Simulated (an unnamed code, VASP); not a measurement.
## Two plane-wave programs on NaCl

```xyz
2
Lattice="3.4549 0.0000 0.0000 0.0000 3.4549 0.0000 0.0000 0.0000 3.4549" Properties=species:S:1:pos:R:3 pbc="T T T"
Cl    1.7274    1.7274    1.7274
Na    0.0000    0.0000    0.0000
```

Alike in both runs: task single point; functional PBE0; k mesh 4 × 4 × 4; occupations fermi-dirac, width 0.05 eV; no spin polarisation.

|  | VASP | unnamed code |
| --- | --- | --- |
| version | VASP 6.6.1 | unnamed code |
| potentials or method | VASP PAW PBE potentials, release 64 (Cl, Na_pv) | unnamed-code PAW |
| plane-wave cutoff (eV) | 520 | 420 |
| valence electrons in the cell | 14 | 16 |

The unnamed code gave:

* gap on the k mesh at the Fermi level (eV): 6.17
* least direct gap on the mesh (eV): 6.74
* pressure (GPa): 0.7

Problem. Which values does VASP return?

Solution. gap on the k mesh at the Fermi level (eV): 6.18; least direct gap on the mesh (eV): 6.76; pressure (GPa): 0.6.

VASP's potentials hold 14 valence electrons a cell and the unnamed code's 16, so a difference there can come from the potentials and not from the codes.

The k mesh is coarse, so the values compare programs but aren't converged.

Cost of the runs:

|  | VASP | unnamed code |
| --- | --- | --- |
| wall time | not given | 4.2 s |
| run on | 1 core | 2 threads |
| processor | Intel Xeon 8259CL | AMD EPYC 7R13 (Zen 3) |
| GPUs | none | 1 NVIDIA H100 GPU |
| launch command | `mpirun -np 1 vasp_std > vasp.out` | not recorded |

Each time is that of a single run on a host shared with other jobs, which can slow it. A run may also have computed things that aren't shown. The unnamed code was a development build. These times show the scale of the cost.
